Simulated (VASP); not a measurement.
ZrN:

```
Zr N
1.0
     0.00000    2.30000    2.30000
     2.30000    0.00000    2.30000
     2.30000    2.30000    0.00000
Zr N
1 1
Direct
  0.50000 0.50000 0.50000
  0.00000 0.00000 0.00000
```

```yaml
Program: VASP 6.6.1
Task: relaxation of cell and atoms
Functional: PBEsol
Potentials_or_basis: VASP PAW PBE potentials, release 64 (Zr_sv, N)
Cutoff: 600 eV
k_mesh: 21 × 21 × 21
Occupations: fermi-dirac, width 0.1 eV
Spin: no spin polarisation
```

At the start: pressure -7.6 GPa; volume 12.17 Å³/atom.

Task: How do energy, volume and symmetry change on relaxing?

Result: Over 3 steps the energy falls by 8.7 meV/atom and the volume is 11.81 Å³/atom (-2.9 %); space group Fm-3m (No. 225, to 0.1 Å) before and after.

Step by step:
```csv
step,energy change (eV),largest force (eV/Å),pressure (GPa),volume (Å³)
1,0.0000,0.0000,-7.56,24.33
2,0.0433,0.0000,16.41,22.37
3,-0.0175,0.0000,-0.13,23.63
```

Final structure:
```xyz
2
Lattice="0.0000 2.2774 2.2774 2.2774 0.0000 2.2774 2.2774 2.2774 0.0000" Properties=species:S:1:pos:R:3 pbc="T T T"
Zr    2.2774    2.2774    2.2774
N     0.0000    0.0000    0.0000
```

Caveat: the PAW data sets were made with another functional, which shifts forces and pressure a little; an odd number of electrons without spin polarisation forces a metal; a magnetic or distorted state may lie lower.

Timing: the PBEsol cell relaxation behind this (2 atoms in its input) took 8 min of wall time on one MPI rank of virtual AMD Turin. Launch command: `mpirun -np 1 vasp_std > vasp.out`. The host was shared with other jobs, which can slow a run.
